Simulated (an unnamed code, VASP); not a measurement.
## Cd2S in VASP and in the unnamed code

File INCAR:

```
SYSTEM = Cd2S
PREC     = Accurate       ! precision mode
ENCUT    = 520            ! plane-wave cutoff, eV
EDIFF    = 1E-7           ! SCF threshold, eV
ISMEAR   = 0              ! smearing method
SIGMA    = 0.05           ! smearing width, eV
LREAL    = .FALSE.        ! projectors in reciprocal space
LASPH    = .TRUE.         ! aspherical terms in the spheres
NELM     = 80             ! most SCF steps
ALGO     = Normal         ! electronic algorithm
ISIF     = 2              ! what is computed and relaxed
LWAVE    = .FALSE.        ! write WAVECAR
LCHARG   = .TRUE.         ! write CHGCAR
GGA      = PS             ! functional
LELF     = .TRUE.         ! ELF
LVHAR    = .TRUE.       
NBANDS   = 22             ! bands
```

File KPOINTS:

```
regular mesh
0
G
  12 12 6
  0 0 0
```

The input POSCAR:

```
Cd2S
1.0
    4.0775874804     -0.2061380959      0.2377602029
   -2.2173145680      3.4282511101     -0.2377567157
    0.3485515200     -0.2012304109      5.8499725278
Cd S
2 1
Direct
    0.6572957839      0.3427042161      0.5894549869
    0.3249492825      0.6750507175      0.9326409927
    0.3510882637      0.6489117363      0.3550610204
```

Input for the unnamed code:

```yaml
crystal:
  lattice:
    - [4.0775874804, -0.2061380959, 0.2377602029]
    - [-2.217314568, 3.4282511101, -0.2377567157]
    - [0.34855152, -0.2012304109, 5.8499725278]
  atoms:
    - { symbol: Cd, position: [0.6572957839, 0.3427042161, 0.5894549869] }
    - { symbol: Cd, position: [0.3249492825, 0.6750507175, 0.9326409927] }
    - { symbol: S, position: [0.3510882637, 0.6489117363, 0.3550610204] }
basis:
  ecutwfc: 420
kpoints:
  mp_grid: { grid: [12, 12, 6] }
hamiltonian:
  xc: pbesol
scf:
  occupations: { method: gaussian, width: 0.05 }
output:
  forces: true
  stress: true
  eigenvalues: true
```

Alike in both runs: task single point; functional PBEsol; k mesh 12 × 12 × 6; occupations gaussian, width 0.05 eV; no spin polarisation.

|  | VASP | unnamed code |
| --- | --- | --- |
| version | VASP 6.6.1 | unnamed code |
| potentials or method | VASP PAW PBE potentials, release 64 (Cd, S) | scalar-relativistic, plane waves, PAW |
| plane-wave cutoff (eV) | 520 | 420 |
| valence electrons in the cell | 30 | 46 |

The unnamed code gave:

- gap on the k mesh at the Fermi level (eV): none
- pressure (GPa): -3.7
- traceless stress, the component that is largest in VASP (GPa): 1.58
- rms of the force components (eV/Å): 0.227

Q: Which values does VASP return?

A: gap on the k mesh at the Fermi level (eV): none; pressure (GPa): -3.4; traceless stress, the component that is largest in VASP (GPa): 1.58; rms of the force components (eV/Å): 0.220.

VASP's potentials were made for PBE, not for PBEsol. Atom by atom the forces differ by 0.012 eV/Å (rms over components). A gap of «none» marks a metal or a gap that the smearing closes. The functional is the same, so the differences come from potentials, cutoffs and numerics. VASP's potentials hold 30 valence electrons a cell and the unnamed code's 46, so a difference there can come from the potentials and not from the codes. The unnamed code's warnings: near symmetry operations not taken.

Run times:

- unnamed code: 49 s of wall time on 1 thread (processor not recorded), started by `dft run input.yaml --threads 1 --pin off --max-ram 1331MiB --backend cpu --events-out ev --progress --plain --runs-dir out`.

Each run was timed once on a host shared with other jobs, which can slow it. A time includes anything else that the run computed. The unnamed code was a development build.
